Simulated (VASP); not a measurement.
# MgB2 (I4/mmm) in VASP: relaxation of cell and atoms with PBE

Aim: the relaxation of cell and atoms of MgB2 with PBE.

Everything below comes from runs of VASP 6.6.1. Logs are shortened: lines on timing, memory, paths and dates and some standing lists are left out, and cuts for length are marked.

### Step 1. The cell of the first run

Symmetry: I4/mmm, No. 139, tetragonal system. The conventional cell has a = 2.828 Å, b = 2.828 Å, c = 7.980 Å, α = 90.00°, β = 90.00°, γ = 90.00°. Within 3.2 Å of Mg (site symmetry 4/mmm) lie 8 B at 2.45 Å and 4 Mg at 2.83 Å. Within 2.6 Å of B (site symmetry -4m2) lie 4 B at 2.00 Å and 4 Mg at 2.45 Å.

### Step 2. Relaxation of cell and atoms, PBE

INCAR reads:

```
PREC = Accurate
ENCUT = 600
EDIFF = 1E-6
ISMEAR = 0
SIGMA = 0.1
LREAL = False
LASPH = True
NELM = 60
ALGO = Normal
ISIF = 3
LWAVE = False
LCHARG = False
GGA = PE
IBRION = 2
NSW = 100
EDIFFG = -0.01
```

KPOINTS reads:

```
Automatic mesh
0
Gamma
  22 22 22
```

POSCAR reads:

```
MgB2
1.0
   -1.4140355407      1.4140355407      3.9899200962
    1.4140355407     -1.4140355407      3.9899200962
    1.4140355407      1.4140355407     -3.9899200962
Mg B
1 2
Direct
    0.0000000000      0.0000000000      0.0000000000
    0.7500000000      0.2500000000      0.5000000000
    0.2500000000      0.7500000000      0.5000000000
```

Potentials or basis: VASP PAW PBE potentials, release 64 (Mg, B).

Started as:

```
$ cat potpaw_PBE.64/Mg/POTCAR potpaw_PBE.64/B/POTCAR > POTCAR
$ mpirun -np 1 vasp_std > vasp.out
```

OUTCAR:

```text
PREC = Accurate
   ENCUT = 600
   EDIFF = 1E-6
   ISMEAR = 0
   LREAL = False
   LASPH = True
   NELM = 60
   ISIF = 3
   GGA = PE
   IBRION = 2
   NSW = 100
   EDIFFG = -0.01

 ion  position               nearest neighbor table
   1  0.000  0.000  0.000-   2 2.45   3 2.45   2 2.45   3 2.45   2 2.45   3 2.45   2 2.45   3 2.45

   2  0.750  0.250  0.500-   3 2.00   3 2.00   3 2.00   3 2.00   1 2.45   1 2.45   1 2.45   1 2.45

   3  0.250  0.750  0.500-   2 2.00   2 2.00   2 2.00   2 2.00   1 2.45   1 2.45   1 2.45   1 2.45

  LATTYP: Found a body centered tetragonal cell.
 ALAT       =     2.8280710814
 C/A-ratio  =     2.8216547473

  Lattice vectors:

 A1 = (  -1.4140355407,   1.4140355407,   3.9899200962)
 A2 = (   1.4140355407,  -1.4140355407,   3.9899200962)
 A3 = (   1.4140355407,   1.4140355407,  -3.9899200962)

Analysis of symmetry for initial positions (statically):
=====================================================================
 Subroutine PRICEL returns:
 Original cell was already a primitive cell.

 Routine SETGRP: Setting up the symmetry group for a
 body centered tetragonal supercell.

 Subroutine GETGRP returns: Found 16 space group operations
 (whereof 16 operations were pure point group operations)
 out of a pool of 16 trial point group operations.

The static configuration has the point symmetry D_4h.

Analysis of symmetry for dynamics (positions and initial velocities):
=====================================================================
 Subroutine PRICEL returns:
 Original cell was already a primitive cell.

 Routine SETGRP: Setting up the symmetry group for a
 body centered tetragonal supercell.

 Subroutine GETGRP returns: Found 16 space group operations
 (whereof 16 operations were pure point group operations)
 out of a pool of 16 trial point group operations.

The dynamic configuration has the point symmetry D_4h.

 Subroutine INISYM returns: Found 16 space group operations
 (whereof 16 operations are pure point group operations),
 and found     1 'primitive' translations

----------------------------------------------------------------------------------------

                                     Primitive cell

  volume of cell :      31.9113

  direct lattice vectors                    reciprocal lattice vectors
    -1.414035541  1.414035541  3.989920096     0.000000000  0.353597902  0.125315793
     1.414035541 -1.414035541  3.989920096     0.353597902  0.000000000  0.125315793
     1.414035541  1.414035541 -3.989920096     0.353597902  0.353597902  0.000000000

  length of vectors
     4.463009679  4.463009679  4.463009679     0.375147336  0.375147336  0.500062948

  position of ions in fractional coordinates (direct lattice)
     0.000000000  0.000000000  0.000000000
     0.750000000  0.250000000  0.500000000
     0.250000000  0.750000000  0.500000000

  ion indices of the primitive-cell ions
   primitive index   ion index
                 1           1
                 2           2
                 3           3

----------------------------------------------------------------------------------------

 KPOINTS: Automatic mesh

Automatic generation of k-mesh.
 Grid dimensions read from file:
 generate k-points for:   22   22   22

 Generating k-lattice:

  Cartesian coordinates                     Fractional coordinates (reciprocal lattice)
     0.000000000  0.016072632  0.005696172     0.045454545  0.000000000  0.000000000
     0.016072632  0.000000000  0.005696172     0.000000000  0.045454545  0.000000000
     0.016072632  0.016072632  0.000000000     0.000000000  0.000000000  0.045454545

  Length of vectors
     0.017052152  0.017052152  0.022730134

  Shift w.r.t. Gamma in fractional coordinates (k-lattice)
     0.000000000  0.000000000  0.000000000

 Subroutine IBZKPT returns following result:
 ===========================================

 Found    834 irreducible k-points:

 Following reciprocal coordinates:
            Coordinates               Weight
  0.000000  0.000000  0.000000      1.000000
  0.045455  0.000000 -0.000000      8.000000
  0.090909  0.000000 -0.000000      8.000000
  0.136364  0.000000 -0.000000      8.000000
  0.181818  0.000000 -0.000000      8.000000
  0.227273  0.000000 -0.000000      8.000000
[... 16 lines left out ...]
  0.500000  0.045455 -0.000000     16.000000
 -0.454545  0.045455  0.000000     16.000000
 [... further k-points ...]
   k-points           NKPTS =    834   k-points in BZ     NKDIM =    834   number of bands    NBANDS=      8
   number of dos      NEDOS =    301   number of ions     NIONS =      3
   total plane-waves  NPLWV =  46656
   dimension x,y,z NGX =    36 NGY =   36 NGZ =   36
   dimension x,y,z NGXF=    72 NGYF=   72 NGZF=   72
   ions per type =               1   2
   NGX,Y,Z   is equivalent  to a cutoff of  13.41, 13.41, 13.41 a.u.
   NGXF,Y,Z  is equivalent  to a cutoff of  26.82, 26.82, 26.82 a.u.
 SYSTEM =  unknown system
   PREC   = accura    normal or accurate (medium, high low for compatibility)
   ISTART =      0    job   : 0-new  1-cont  2-samecut
   ICHARG =      2    charge: 1-file 2-atom 10-const
   ISPIN  =      1    spin polarized calculation?
   LNONCOLLINEAR =      F non collinear calculations
   LSORBIT =      F    spin-orbit coupling
   LASPH  =      T    aspherical Exc in radial PAW
   ENCUT  =  600.0 eV  44.10 Ry    6.64 a.u.   8.91  8.91  8.91*2*pi/ulx,y,z
   NELM   =     60;   NELMIN=  2; NELMDL= -5     # of ELM steps
   EDIFF  = 0.1E-05   stopping-criterion for ELM
   LREAL  =      F    real-space projection
   EDIFFG = -.1E-01   stopping-criterion for IOM
   NSW    =    100    number of steps for IOM
   IBRION =      2    ionic relax: 0-MD 1-quasi-New 2-CG
   NFREE  =      1    steps in history (QN), initial steepest desc. (CG)
   ISIF   =      3    stress and relaxation
   ISYM   =      2    0-nonsym 1-usesym 2-fastsym
   POTIM  = 0.5000    time-step for ionic-motion
   TEBEG  =    0.0;   TEEND  =   0.0 temperature during run
   PSTRESS=    0.0 pullay stress
   NELECT =       8.0000    total number of electrons
   NUPDOWN=      -1.0000    fix difference up-down
   EMIN   =  10.00;   EMAX   =-10.00  energy-range for DOS
   EFERMI =   0.00;   METHOD = LEGACY
   ISMEAR =     0;   SIGMA  =   0.10  broadening in eV -4-tet -1-fermi 0-gaus
   EFERMI_NEDOS =   21; number of points for ismear=-14 and -15
   IALGO  =     38    algorithm
   IMIX   =      4    mixing-type and parameters
     AMIX     =   0.40;   BMIX     =  1.00
     AMIX_MAG =   1.60;   BMIX_MAG =  1.00
  volume/ion in A,a.u.               =      10.64        71.78
  Fermi-wavevector in a.u.,A,eV,Ry     =   1.032262  1.950692 14.497886  1.065565
  Thomas-Fermi vector in A             =   2.166451
   LORBIT       =      0    0 simple, 1 ext, 2 COOP (PROOUT), +10 PAW based schemes
   GGA     = PE    functional components
   LHFCALC =     F    Hartree Fock is set to
   AEXX    =    0.0000 exact exchange contribution
   IVDW    =     0    specifies the selected vdW correction
   LEPSILON=     F    determine dielectric tensor
   LRPA    =     F    only Hartree local field effects (RPA)
 conjugate gradient relaxation of ions
 non-spin polarized calculation
 Gauss-broadening in eV      SIGMA  =   0.10
  energy-cutoff  :      600.00
  volume of cell :       31.91
 maximum number of plane-waves:      1082
   NGX = 17   NGY = 17   NGZ = 17

--------------------------------------- Ionic step        1  -------------------------------------------

 number of electron       8.0000000 magnetization

 Free energy of the ion-electron system (eV)
  ---------------------------------------------------
  ext. energy  EPLUGINS =         0.00000000
  ---------------------------------------------------
  free energy    TOTEN  =       -12.30634625 eV

  energy without entropy =      -12.30063288  energy(sigma->0) =      -12.30348957

------------------------ aborting loop because EDIFF is reached ----------------------------------------

  FORCE on cell =-STRESS in cart. coord.  units (eV):
  Direction    XX          YY          ZZ          XY          YZ          ZX
  --------------------------------------------------------------------------------------
  -------------------------------------------------------------------------------------
  Total        0.1753324      0.1753324     -0.5251341      0.0000000      0.0000000      0.0000000
  in kB        8.8029454      8.8029454    -26.3654967      0.0000000      0.0000000      0.0000000
  external PRESSURE =      -2.9198686 kB  Pullay stress =       0.0000000 kB

 VOLUME and BASIS-vectors are now :
 -----------------------------------------------------------------------------
  energy-cutoff  :      600.00
  volume of cell :       31.91
      direct lattice vectors                 reciprocal lattice vectors
    -1.414035541  1.414035541  3.989920096     0.000000000  0.353597902  0.125315793
     1.414035541 -1.414035541  3.989920096     0.353597902  0.000000000  0.125315793
     1.414035541  1.414035541 -3.989920096     0.353597902  0.353597902  0.000000000
[... 112 lines left out ...]
 POSITION                                       TOTAL-FORCE (eV/Angst)
 -----------------------------------------------------------------------------------
      0.00000      2.84214      0.00000         0.000000     -0.000000     -0.000000
      0.00000      1.42107      1.96523         0.000000     -0.000000      0.000000
      1.42107      0.00000      1.96523        -0.000000      0.000000     -0.000000
 -----------------------------------------------------------------------------------
    total drift:                               -0.000000     -0.000000     -0.000000

  FREE ENERGIE OF THE ION-ELECTRON SYSTEM (eV)
  ---------------------------------------------------
  free  energy   TOTEN  =       -12.3111887449 eV

  energy  without entropy=      -12.3055016076  energy(sigma->0) =      -12.30834518

--------------------------------------- Ionic step        5  -------------------------------------------

 number of electron       8.0000000 magnetization

 Free energy of the ion-electron system (eV)
  ---------------------------------------------------
  ext. energy  EPLUGINS =         0.00000000
  ---------------------------------------------------
  free energy    TOTEN  =       -12.31125327 eV

  energy without entropy =      -12.30554305  energy(sigma->0) =      -12.30839816

 E-fermi :   4.9781     XC(G=0): -10.6143

 val. band max:        4.9777137200   @ k =  -0.3182   0.4091   0.0455
 cond. band min:       4.9805752519   @ k =   0.3636   0.2727   0.0455
 fundamental gap:      0.0028615320
 Fermi energy:         4.9781311601

 k-point     1 :       0.0000    0.0000    0.0000
  band No.  band energies     occupation
      1      -7.5209      2.00000
      2       0.7985      2.00000
      3       4.5428      2.00000
      4       4.7905      1.99202
      5       4.7905      1.99202
      6       9.7929      0.00000
      7      10.8437      0.00000
      8      14.4667      0.00000

 k-point     2 :       0.0455    0.0000   -0.0000
  band No.  band energies     occupation
      1      -7.4860      2.00000
      2       0.8005      2.00000
      3       4.5874      2.00000
      4       4.6177      2.00000
      5       4.8253      1.96929
      6       9.6549      0.00000
      7      10.9468      0.00000
      8      14.6358      0.00000
[... 221 lines left out ...]
 k-point    23 :       0.5000    0.0455   -0.0000
  band No.  band energies     occupation
      1      -3.4849      2.00000
      2      -3.3827      2.00000
      3       2.7689      2.00000
      4       3.2410      2.00000
      5       8.5904      0.00000
      6       8.6391      0.00000
      7      10.6521      0.00000
      8      11.3605      0.00000

 k-point    24 :      -0.4545    0.0455    0.0000
  band No.  band energies     occupation
      1      -4.1533      2.00000
      2      -2.6633      2.00000
      3       2.6726      2.00000
      4       3.4312      2.00000
      5       7.9603      0.00000
      6       9.1585      0.00000
      7      10.0186      0.00000
      8      12.0082      0.00000

 [... further k-points ...]

------------------------ aborting loop because EDIFF is reached ----------------------------------------

  FORCE on cell =-STRESS in cart. coord.  units (eV):
  Direction    XX          YY          ZZ          XY          YZ          ZX
  --------------------------------------------------------------------------------------
  -------------------------------------------------------------------------------------
  Total       -0.0199249     -0.0199249     -0.0134592      0.0000000     -0.0000000      0.0000000
  in kB       -1.0023457     -1.0023457     -0.6770832      0.0000000     -0.0000000      0.0000000
  external PRESSURE =      -0.8939249 kB  Pullay stress =       0.0000000 kB

 VOLUME and BASIS-vectors are now :
 -----------------------------------------------------------------------------
  energy-cutoff  :      600.00
  volume of cell :       31.85
      direct lattice vectors                 reciprocal lattice vectors
    -1.422926648  1.422926648  3.932459600     0.000000000  0.351388458  0.127146888
     1.422926648 -1.422926648  3.932459600     0.351388458  0.000000000  0.127146888
     1.422926648  1.422926648 -3.932459600     0.351388458  0.351388458  0.000000000

 POSITION                                       TOTAL-FORCE (eV/Angst)
 -----------------------------------------------------------------------------------
      0.00000     -0.00000      0.00000         0.000000      0.000000     -0.000000
     -0.00000      1.42293      1.96623         0.000000      0.000000     -0.000000
      1.42293     -0.00000      1.96623        -0.000000     -0.000000      0.000000
 -----------------------------------------------------------------------------------
    total drift:                               -0.000000     -0.000000     -0.000000

  FREE ENERGIE OF THE ION-ELECTRON SYSTEM (eV)
  ---------------------------------------------------
  free  energy   TOTEN  =       -12.3112532669 eV

  energy  without entropy=      -12.3055430469  energy(sigma->0) =      -12.30839816

 reached required accuracy - stopping structural energy minimisation
```

Wall time 4.8 min (1 thread of Intel Xeon 6975P-C (Granite Rapids), shared host); peak memory 0.48 GiB.

Results:

* Free energy: -12.3113 eV
* Relaxed volume: 10.62 Å³/atom
* Relaxed cell: a = 4.417 Å, b = 4.417 Å, c = 4.417 Å, α = 142.42°, β = 142.42°, γ = 54.20°
* Space group after relaxing (to 0.1 Å): I4/mmm (No. 139)
* Energy gained by relaxing: 1.6 meV/atom
* Ionic steps: 5
* Pressure after relaxing: -0.1 GPa
* Band gap on the k mesh: zero (bands 4 and 5 overlap by 3.42 eV)

The path:
```csv
step,energy change (eV),largest force (eV/Å),pressure (GPa),volume (Å³)
1,0.0000,0.0000,-0.29,31.91
2,-0.0039,0.0000,0.02,31.82
3,-0.0048,0.0000,0.26,31.76
4,-0.0048,0.0000,0.29,31.75
5,-0.0049,0.0000,-0.09,31.85
```

Final structure:
```yaml
crystal:
  lattice:
    - [-1.42293, 1.42293, 3.93246]
    - [1.42293, -1.42293, 3.93246]
    - [1.42293, 1.42293, -3.93246]
  atoms:
    - { symbol: Mg, position: [0.00000, 0.00000, 0.00000] }
    - { symbol: B, position: [0.75000, 0.25000, 0.50000] }
    - { symbol: B, position: [0.25000, 0.75000, 0.50000] }
```
